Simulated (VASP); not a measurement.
# B31As32W (a cell with a defect) in VASP: notebook

Runs on B31As32W (a cell with a defect). Level: PBEsol. Tasks: single point.

All numbers are computed with VASP 6.6.1; they aren't measurements. Logs are shortened: lines on timing, memory, paths and dates and some standing lists are left out, and cuts for length are marked.

## (1) The cell of the first run

The cell holds a defect, 64 atoms: a = 9.536 Å, b = 9.536 Å, c = 9.536 Å, α = 90.00°, β = 90.00°, γ = 90.00°.

## (2) Single point, PBEsol

INCAR

```
SYSTEM = B31As32W
ALGO = Normal
EDIFF = 1E-6
ENCUT = 420
GGA = PS
GGA_COMPAT = .FALSE.
ISIF = 2
ISMEAR = -1
ISYM = 0
LASPH = .TRUE.
LCHARG = .TRUE.
LELF = .TRUE.
LREAL = Auto
LVHAR = .TRUE.
LWAVE = .FALSE.
NBANDS = 172
NELECT = 266.0
NELM = 120
PREC = Accurate
SIGMA = 0.05
```

KPOINTS

```
Automatic mesh
0
Gamma
  1 1 1
  0.25 0.25 0.25
```

POSCAR

```
B31As32W
1.0
    9.5357640000      0.0000000000      0.0000000000
    0.0000000000      9.5357640000      0.0000000000
    0.0000000000      0.0000000000      9.5357640000
B W As
31 1 32
Direct
    0.0000390000      0.0001200000      0.0002900000
    0.9993580000      0.9995780000      0.5008300000
    0.9993650000      0.5006880000      0.9997170000
    0.9999230000      0.5001640000      0.5003540000
    0.5005490000      0.9995640000      0.9997420000
    0.5000690000      0.0000310000      0.5003630000
    0.5000790000      0.5002080000      0.0002190000
    0.2497610000      0.2498700000      0.0008000000
    0.2444790000      0.2445740000      0.4992150000
    0.2498040000      0.7503390000      0.0001450000
    0.2445490000      0.7559010000      0.5027320000
    0.7502110000      0.2498820000      0.0000710000
    0.7557280000      0.2447230000      0.5026690000
    0.7500750000      0.7502130000      0.0003250000
    0.7545420000      0.7546350000      0.4995320000
    0.2497440000      0.0006250000      0.2500330000
    0.2497910000      0.9999740000      0.7504990000
    0.2444790000      0.4990440000      0.2447340000
    0.2445950000      0.5025460000      0.7560640000
    0.7502370000      0.9999230000      0.2500580000
    0.7500950000      0.0001520000      0.7503350000
    0.7557460000      0.5024910000      0.2448660000
    0.7545420000      0.4993710000      0.7548180000
    0.0005190000      0.2498560000      0.2499820000
    0.9998600000      0.2499230000      0.7504790000
    0.9998400000      0.7503000000      0.2500690000
    0.0000610000      0.7501830000      0.7503370000
    0.4989460000      0.2446220000      0.2447980000
    0.5024920000      0.2447660000      0.7559560000
    0.5024950000      0.7557940000      0.2449610000
    0.4992410000      0.7546730000      0.7548240000
    0.4934280000      0.4939700000      0.4940760000
    0.1251900000      0.1252640000      0.1254300000
    0.1222950000      0.1224240000      0.6260380000
    0.1222820000      0.6258720000      0.1225680000
    0.1241200000      0.6252500000      0.6254400000
    0.6258170000      0.1224440000      0.1226200000
    0.6251780000      0.1242450000      0.6254350000
    0.6251750000      0.6252870000      0.1244160000
    0.6367920000      0.6368760000      0.6370620000
    0.3753430000      0.3754420000      0.1244210000
    0.3571520000      0.3573070000      0.6459240000
    0.3747630000      0.8783730000      0.1225550000
    0.3754810000      0.8763610000      0.6260510000
    0.8782100000      0.3748460000      0.1225410000
    0.8762520000      0.3755970000      0.6260590000
    0.8751990000      0.8752700000      0.1252940000
    0.8766670000      0.8767690000      0.6262440000
    0.3753330000      0.1242450000      0.3756120000
    0.3747560000      0.1223750000      0.8785460000
    0.3571040000      0.6458040000      0.3574620000
    0.3754920000      0.6258960000      0.8765250000
    0.8782140000      0.1224150000      0.3749980000
    0.8752010000      0.1251250000      0.8754210000
    0.8762480000      0.6258610000      0.3757600000
    0.8766550000      0.6261060000      0.8769420000
    0.1241330000      0.3754430000      0.3756110000
    0.1222100000      0.3748870000      0.8785680000
    0.1221710000      0.8784130000      0.3750340000
    0.1250370000      0.8752870000      0.8754620000
    0.6454340000      0.3575540000      0.3577150000
    0.6257530000      0.3756090000      0.8765110000
    0.6257720000      0.8763530000      0.3757780000
    0.6259820000      0.8768250000      0.8769710000
```

Potentials or basis: VASP PAW PBE potentials, release 64 (B, W_sv, As).

Command:

```sh
$ cat potpaw_PBE.64/B/POTCAR potpaw_PBE.64/W_sv/POTCAR potpaw_PBE.64/As/POTCAR > POTCAR
$ mpirun -np 1 vasp_std > vasp.out
```

OUTCAR:

```text
SYSTEM = B31As32W
   EDIFF = 1E-6
   ENCUT = 420
   GGA = PS
   ISIF = 2
   ISMEAR = -1
   ISYM = 0
   LASPH = .TRUE.
   LREAL = Auto
   NELECT = 266.0
   NELM = 120
   PREC = Accurate

 ion  position               nearest neighbor table
   1  0.000  0.000  0.000-  60 2.06  47 2.06  54 2.06  33 2.07
   2  0.999  1.000  0.501-  59 2.04  53 2.04  48 2.04  34 2.04
   3  0.999  0.501  1.000-  58 2.04  45 2.04  56 2.04  35 2.04
   4  1.000  0.500  0.500-  57 2.06  46 2.06  55 2.06  36 2.06
   5  0.501  1.000  1.000-  43 2.04  50 2.04  64 2.04  37 2.04
   6  0.500  0.000  0.500-  49 2.06  44 2.06  63 2.06  38 2.06
[... 56 lines left out ...]
  63  0.626  0.876  0.376-  20 2.06   6 2.06  15 2.06  30 2.06
  64  0.626  0.877  0.877-   5 2.04  31 2.04  14 2.06  21 2.06

IMPORTANT INFORMATION: All symmetrisations will be switched off!
NOSYMM: (Re-)initialisation of all symmetry stuff for point group C_1.

----------------------------------------------------------------------------------------

                                     Primitive cell

  volume of cell :     867.0946

  direct lattice vectors                    reciprocal lattice vectors
     9.535764000  0.000000000  0.000000000     0.104868367  0.000000000  0.000000000
     0.000000000  9.535764000  0.000000000     0.000000000  0.104868367  0.000000000
     0.000000000  0.000000000  9.535764000     0.000000000  0.000000000  0.104868367

  length of vectors
     9.535764000  9.535764000  9.535764000     0.104868367  0.104868367  0.104868367

  position of ions in fractional coordinates (direct lattice)
     0.000039000  0.000120000  0.000290000
     0.999358000  0.999578000  0.500830000
     0.999365000  0.500688000  0.999717000
     0.999923000  0.500164000  0.500354000
     0.500549000  0.999564000  0.999742000
     0.500069000  0.000031000  0.500363000
[... 56 lines left out ...]
     0.625772000  0.876353000  0.375778000
     0.625982000  0.876825000  0.876971000

  ion indices of the primitive-cell ions
   primitive index   ion index
                 1           1
                 2           2
                 3           3
                 4           4
                 5           5
                 6           6
[... 56 lines left out ...]
                63          63
                64          64

----------------------------------------------------------------------------------------

 KPOINTS: Automatic mesh

Automatic generation of k-mesh.
 Grid dimensions read from file:
 generate k-points for:    1    1    1

 Generating k-lattice:

  Cartesian coordinates                     Fractional coordinates (reciprocal lattice)
     0.104868367  0.000000000  0.000000000     1.000000000  0.000000000  0.000000000
     0.000000000  0.104868367  0.000000000     0.000000000  1.000000000  0.000000000
     0.000000000  0.000000000  0.104868367     0.000000000  0.000000000  1.000000000

  Length of vectors
     0.104868367  0.104868367  0.104868367

  Shift w.r.t. Gamma in fractional coordinates (k-lattice)
     0.250000000  0.250000000  0.250000000

 Subroutine IBZKPT returns following result:
 ===========================================

 Found      4 irreducible k-points:

 Following reciprocal coordinates:
            Coordinates               Weight
  0.250000  0.250000  0.250000      2.000000
 -0.250000  0.250000  0.250000      2.000000
 -0.250000 -0.250000  0.250000      2.000000
  0.250000 -0.250000  0.250000      2.000000
   k-points           NKPTS =      4   k-points in BZ     NKDIM =      4   number of bands    NBANDS=    172
   number of dos      NEDOS =    301   number of ions     NIONS =     64
   total plane-waves  NPLWV = 262144
   dimension x,y,z NGX =    64 NGY =   64 NGZ =   64
   dimension x,y,z NGXF=   128 NGYF=  128 NGZF=  128
   ions per type =              31   1  32
   NGX,Y,Z   is equivalent  to a cutoff of  11.16, 11.16, 11.16 a.u.
   NGXF,Y,Z  is equivalent  to a cutoff of  22.32, 22.32, 22.32 a.u.
 SYSTEM =  B31As32W
   PREC   = accura    normal or accurate (medium, high low for compatibility)
   ISTART =      0    job   : 0-new  1-cont  2-samecut
   ICHARG =      2    charge: 1-file 2-atom 10-const
   ISPIN  =      1    spin polarized calculation?
   LNONCOLLINEAR =      F non collinear calculations
   LSORBIT =      F    spin-orbit coupling
   LASPH  =      T    aspherical Exc in radial PAW
   ENCUT  =  420.0 eV  30.87 Ry    5.56 a.u.  15.93 15.93 15.93*2*pi/ulx,y,z
   NELM   =    120;   NELMIN=  2; NELMDL= -5     # of ELM steps
   EDIFF  = 0.1E-05   stopping-criterion for ELM
   LREAL  =      T    real-space projection
   EDIFFG = 0.1E-04   stopping-criterion for IOM
   NSW    =      0    number of steps for IOM
   IBRION =     -1    ionic relax: 0-MD 1-quasi-New 2-CG
   NFREE  =      0    steps in history (QN), initial steepest desc. (CG)
   ISIF   =      2    stress and relaxation
   ISYM   =      0    0-nonsym 1-usesym 2-fastsym
   POTIM  = 0.5000    time-step for ionic-motion
   TEBEG  =    0.0;   TEEND  =   0.0 temperature during run
   PSTRESS=    0.0 pullay stress
   NELECT =     266.0000    total number of electrons
   NUPDOWN=      -1.0000    fix difference up-down
   EMIN   =  10.00;   EMAX   =-10.00  energy-range for DOS
   EFERMI =   0.00;   METHOD = LEGACY
   ISMEAR =    -1;   SIGMA  =   0.05  broadening in eV -4-tet -1-fermi 0-gaus
   EFERMI_NEDOS =   21; number of points for ismear=-14 and -15
   IALGO  =     38    algorithm
   IMIX   =      4    mixing-type and parameters
     AMIX     =   0.40;   BMIX     =  1.00
     AMIX_MAG =   1.60;   BMIX_MAG =  1.00
  volume/ion in A,a.u.               =      13.55        91.43
  Fermi-wavevector in a.u.,A,eV,Ry     =   1.104112  2.086470 16.586370  1.219064
  Thomas-Fermi vector in A             =   2.240580
   LORBIT       =      0    0 simple, 1 ext, 2 COOP (PROOUT), +10 PAW based schemes
   GGA     = PS    functional components
   LHFCALC =     F    Hartree Fock is set to
   AEXX    =    0.0000 exact exchange contribution
   IVDW    =     0    specifies the selected vdW correction
   LEPSILON=     F    determine dielectric tensor
   LRPA    =     F    only Hartree local field effects (RPA)
 non-spin polarized calculation
  energy-cutoff  :      420.00
  volume of cell :      867.09
 maximum number of plane-waves:     16959
   NGX = 31   NGY = 31   NGZ = 31

 number of electron     265.9999953 magnetization

 Free energy of the ion-electron system (eV)
  ---------------------------------------------------
  ext. energy  EPLUGINS =         0.00000000
  ---------------------------------------------------
  free energy    TOTEN  =      -397.90743022 eV

  energy without entropy =     -397.77549203  energy(sigma->0) =     -397.84146113

 E-fermi :   6.1545     XC(G=0): -10.8279

 val. band max:        6.1228056936   @ k =  -0.2500   0.2500   0.2500
 cond. band min:       6.1623247456   @ k =   0.2500  -0.2500   0.2500
 fundamental gap:      0.0395190520
 Fermi energy:         6.1544533416

 k-point     1 :       0.2500    0.2500    0.2500
  band No.  band energies     occupation
      1     -67.2364      2.00000
      2     -31.6301      2.00000
      3     -31.6274      2.00000
      4     -31.6273      2.00000
      5      -8.9941      2.00000
      6      -8.3581      2.00000
[... 137 lines left out ...]
    144       8.9520      0.00000
    145       9.0069      0.00000

 k-point     2 :      -0.2500    0.2500    0.2500
  band No.  band energies     occupation
      1     -67.2364      2.00000
      2     -31.6301      2.00000
      3     -31.6274      2.00000
      4     -31.6273      2.00000
      5      -8.9940      2.00000
      6      -8.3582      2.00000
[... 137 lines left out ...]
    144       8.9402      0.00000
    145       9.0049      0.00000

 k-point     3 :      -0.2500   -0.2500    0.2500
  band No.  band energies     occupation
      1     -67.2364      2.00000
      2     -31.6301      2.00000
      3     -31.6274      2.00000
      4     -31.6273      2.00000
      5      -8.9940      2.00000
      6      -8.3577      2.00000
[... 137 lines left out ...]
    144       8.9396      0.00000
    145       9.0051      0.00000

 k-point     4 :       0.2500   -0.2500    0.2500
  band No.  band energies     occupation
      1     -67.2364      2.00000
      2     -31.6301      2.00000
      3     -31.6274      2.00000
      4     -31.6273      2.00000
      5      -8.9940      2.00000
      6      -8.3576      2.00000
[... 137 lines left out ...]
    144       8.9396      0.00000
    145       9.0050      0.00000
 [bands above 145 left out]

------------------------ aborting loop because EDIFF is reached ----------------------------------------

  FORCE on cell =-STRESS in cart. coord.  units (eV):
  Direction    XX          YY          ZZ          XY          YZ          ZX
  --------------------------------------------------------------------------------------
  -------------------------------------------------------------------------------------
  Total       11.1158119     11.1002202     11.0932268     -1.2863449     -1.2537380     -1.2752589
  in kB       20.5392834     20.5104739     20.4975517     -2.3768487     -2.3165991     -2.3563644
  external PRESSURE =      20.5157697 kB  Pullay stress =       0.0000000 kB

 VOLUME and BASIS-vectors are now :
 -----------------------------------------------------------------------------
  energy-cutoff  :      420.00
  volume of cell :      867.09
      direct lattice vectors                 reciprocal lattice vectors
     9.535764000  0.000000000  0.000000000     0.104868367  0.000000000  0.000000000
     0.000000000  9.535764000  0.000000000     0.000000000  0.104868367  0.000000000
     0.000000000  0.000000000  9.535764000     0.000000000  0.000000000  0.104868367

 POSITION                                       TOTAL-FORCE (eV/Angst)
 -----------------------------------------------------------------------------------
      0.00037      0.00114      0.00277         0.022012      0.024630      0.023769
      9.52964      9.53174      4.77580         0.013111      0.013774     -0.007469
      9.52971      4.77444      9.53307         0.012493     -0.009531      0.012949
      9.53503      4.76945      4.77126         0.025349      0.028376      0.026747
      4.77312      9.53161      9.53330        -0.005108      0.013592      0.012475
      4.76854      0.00030      4.77134         0.026908      0.026750      0.026219
[... 56 lines left out ...]
      5.96721      8.35670      3.58333        -0.050421     -0.024651     -0.041609
      5.96922      8.36120      8.36259        -0.003277      0.033463      0.034171
 -----------------------------------------------------------------------------------
    total drift:                                0.035797      0.028927      0.027215

  FREE ENERGIE OF THE ION-ELECTRON SYSTEM (eV)
  ---------------------------------------------------
  free  energy   TOTEN  =      -397.9074302204 eV

  energy  without entropy=     -397.7754920303  energy(sigma->0) =     -397.84146113
```

Run time: 17 min. Hardware: 1 thread of Oxide Virtual Turin-like, shared host; peak memory 0.69 GiB.

What came out:

```yaml
Free_energy: -397.9074 eV
Largest_force: 0.380 eV/Å
```

Forces in eV/Å, atoms in the order of the input:
```
B    0.022  0.025  0.024
B    0.013  0.014 -0.007
B    0.012 -0.010  0.013
B    0.025  0.028  0.027
B   -0.005  0.014  0.012
B    0.027  0.027  0.026
B    0.026  0.025  0.024
B    0.054  0.058  0.013
B    0.072  0.074  0.004
B    0.041  0.053  0.024
B   -0.011  0.102 -0.010
B    0.055  0.044  0.028
B    0.099 -0.004 -0.003
B    0.036  0.036  0.033
B   -0.048 -0.048 -0.063
B    0.055  0.014  0.059
B    0.042  0.024  0.054
B    0.070  0.006  0.075
B   -0.012 -0.007  0.101
B    0.053  0.027  0.044
B    0.035  0.033  0.039
B    0.097 -0.002 -0.003
B   -0.048 -0.063 -0.047
B    0.015  0.057  0.060
B    0.024  0.041  0.057
B    0.025  0.057  0.043
B    0.031  0.038  0.040
B    0.009  0.074  0.075
B   -0.018 -0.016  0.110
B   -0.017  0.110 -0.018
B   -0.057 -0.048 -0.047
W    0.224  0.216  0.218
As  -0.040 -0.035 -0.039
As  -0.065 -0.063 -0.005
As  -0.063 -0.005 -0.062
As  -0.029 -0.020 -0.021
As  -0.011 -0.065 -0.064
As  -0.019 -0.032 -0.025
As  -0.017 -0.025 -0.031
As   0.010  0.013  0.012
As  -0.029 -0.030 -0.005
As  -0.054 -0.060 -0.135
As   0.003 -0.078  0.006
As  -0.045 -0.025 -0.052
As  -0.069 -0.003 -0.001
As  -0.032 -0.046 -0.057
As  -0.039 -0.037 -0.033
As   0.032  0.034  0.002
As  -0.029 -0.003 -0.032
As   0.004  0.008 -0.080
As  -0.055 -0.136 -0.061
As  -0.045 -0.052 -0.022
As  -0.071 -0.002 -0.001
As  -0.038 -0.030 -0.039
As  -0.031 -0.055 -0.044
As   0.035  0.001  0.037
As  -0.001 -0.034 -0.035
As   0.005 -0.002 -0.075
As   0.004 -0.079 -0.001
As  -0.029 -0.036 -0.041
As  -0.127 -0.065 -0.068
As  -0.049 -0.043 -0.026
As  -0.050 -0.025 -0.042
As  -0.003  0.033  0.034
```

Levels at points of the mesh, in eV from the Fermi level:
```tsv
k point	band 131	band 132	band 133	band 134	band 135	band 136
(0.25, 0.25, 0.25)	-0.48	-0.48	0.03	0.04	1.30	1.46
```

Caveat: the cell carries a net charge on a neutralising background, which shifts energy and pressure; the cell is charged against a uniform background, so pressure and absolute levels hang on convention; the PAW data sets were made with another functional, which shifts forces and pressure a little; spin-orbit coupling is left out, which moves the levels of the heavy elements.

(Part 1 of 2 ends here.)
